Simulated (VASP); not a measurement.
Set up this calculation in VASP 6.6.1, as the native input.

```
Task                   : single point
Functional             : r2SCAN
Potentials or basis    : VASP PAW PBE potentials, release 64 (Si, Au, Cr_pv)
Cutoff                 : 520 eV
k mesh                 : 4 × 4 × 4, shifted
Occupations            : fermi-dirac, width 0.0221 eV
Spin                   : no spin polarisation
Dipole correction      : no
Further INCAR settings : ALGO = Normal; EDIFF = 1e-07; NBANDS = 36
```

CrSiAu:

```xyz
6
Lattice="4.6102 -1.3179 -0.1663 0.0430 4.7354 -0.8415 -0.4569 -0.8133 4.5504" Properties=species:S:1:pos:R:3 pbc="T T T"
Si    0.0556    1.1805    0.0802
Si    2.2656    1.6064    0.8230
Au    1.3851    0.6690    2.9383
Au    3.4408   -1.0163    2.1186
Cr    1.1882    3.8061   -0.0061
Cr   -0.0886    2.6926    2.0461
```

One way to write it, as run:

POSCAR

```
CrSiAu
1.0
    4.6101970000     -1.3178870000     -0.1662700000
    0.0430060000      4.7354470000     -0.8415450000
   -0.4569330000     -0.8133420000      4.5503600000
Si Au Cr
2 2 2
Direct
    0.0162640000      0.2653760000      0.0673050000
    0.5160370000      0.5341240000      0.2985110000
    0.3690950000      0.3689350000      0.7274450000
    0.7962310000      0.0949540000      0.5122340000
    0.2667420000      0.9082800000      0.1763870000
    0.0315440000      0.6763050000      0.5758930000
```

INCAR.step1

```
SYSTEM = CrSiAu
PREC = Accurate
ENCUT = 520
ISMEAR = -1
SIGMA = 0.0221
LREAL = .FALSE.
LASPH = .TRUE.
NELM = 60
NBANDS = 36
GGA = PE
ALGO = Normal
EDIFF = 1E-4
LWAVE = .TRUE.
LCHARG = .FALSE.
```

INCAR.step2

```
SYSTEM = CrSiAu
PREC = Accurate
ENCUT = 520
EDIFF = 1E-7
ISMEAR = -1
SIGMA = 0.0221
LREAL = .FALSE.
LASPH = .TRUE.
NELM = 60
ALGO = Normal
ISIF = 2
LWAVE = .FALSE.
LCHARG = .FALSE.
METAGGA = R2SCAN
LMIXTAU = .TRUE.
NBANDS = 36
ISTART = 1
```

KPOINTS

```
Automatic mesh
0
Gamma
  4 4 4
  0.5 0.5 0
```

Potentials or basis: VASP PAW PBE potentials, release 64 (Si, Au, Cr_pv).

Launch:

```sh
$ cat potpaw_PBE.64/Si/POTCAR potpaw_PBE.64/Au/POTCAR potpaw_PBE.64/Cr_pv/POTCAR > POTCAR
$ cp INCAR.step1 INCAR
$ mpirun -np 1 vasp_std > vasp.out
$ cp INCAR.step2 INCAR
$ mpirun -np 1 vasp_std > vasp.out
```

Results of the run:

```yaml
Pressure: -1.8 GPa
Largest_force: 1.646 eV/Å
Band_gap_on_the_k_mesh: zero (bands 27 and 28 overlap by 0.08 eV)
```

Caveat: the k points lie up to 0.37 Å⁻¹ apart; the PAW data sets were made with another functional, which shifts forces and pressure a little; spin-orbit coupling is left out, which moves the levels of the heavy elements; the run has no spin polarisation.

It took 7.1 min on 1 thread of AMD EPYC 7R13 Processor (Zen 3), with other jobs on the host, peak memory 0.25 GiB.
